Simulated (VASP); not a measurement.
NaHg3:

```
Na Hg
1.0
     0.00000    3.66108    3.66108
     3.66108    0.00000    3.66108
     3.66108    3.66108    0.00000
Na Hg
1 3
Cartesian
  0.0000 0.0000 0.0000
  1.8305 1.8305 1.8305
  5.4916 5.4916 5.4916
  3.6611 3.6611 3.6611
```

| Quantity | Value |
| --- | --- |
| Program | VASP 6.6.1 |
| Task | relaxation of cell and atoms |
| Functional | PBEsol |
| Potentials or basis | VASP PAW PBE potentials, release 64 (Na_pv, Hg) |
| Cutoff | 600 eV |
| k mesh | 6 × 6 × 6 |
| Occupations | methfessel-paxton, width 0.1 eV |
| Spin | no spin polarisation |

At the start: pressure -1.6 GPa; volume 24.54 Å³/atom.

**Question.** Where does the relaxation end?

**Answer.** Over 3 steps the energy falls by 6.5 meV/atom and the volume is 23.27 Å³/atom (-5.2 %); space group Fm-3m (No. 225, to 0.1 Å) before and after.

Step by step:
```csv
step,energy change (eV),largest force (eV/Å),pressure (GPa),volume (Å³)
1,0.0000,0.0000,-1.57,98.14
2,-0.0228,0.0000,-0.57,94.76
3,-0.0258,0.0000,-0.01,93.06
```

Final structure:
```
Na Hg
1.0
     0.00000    3.59678    3.59678
     3.59678    0.00000    3.59678
     3.59678    3.59678    0.00000
Na Hg
1 3
Cartesian
  0.0000 0.0000 0.0000
  1.7984 1.7984 1.7984
  5.3952 5.3952 5.3952
  3.5968 3.5968 3.5968
```

Caveat: the PAW data sets were made with another functional, which shifts forces and pressure a little.

Time and hardware: the PBEsol cell relaxation behind this (4 atoms in its input) took 67 s on one MPI rank of AMD EPYC 9R45 (Zen 5). The command was `mpirun -np 1 vasp_std > vasp.out`. The host was shared with other jobs, which can slow a run.
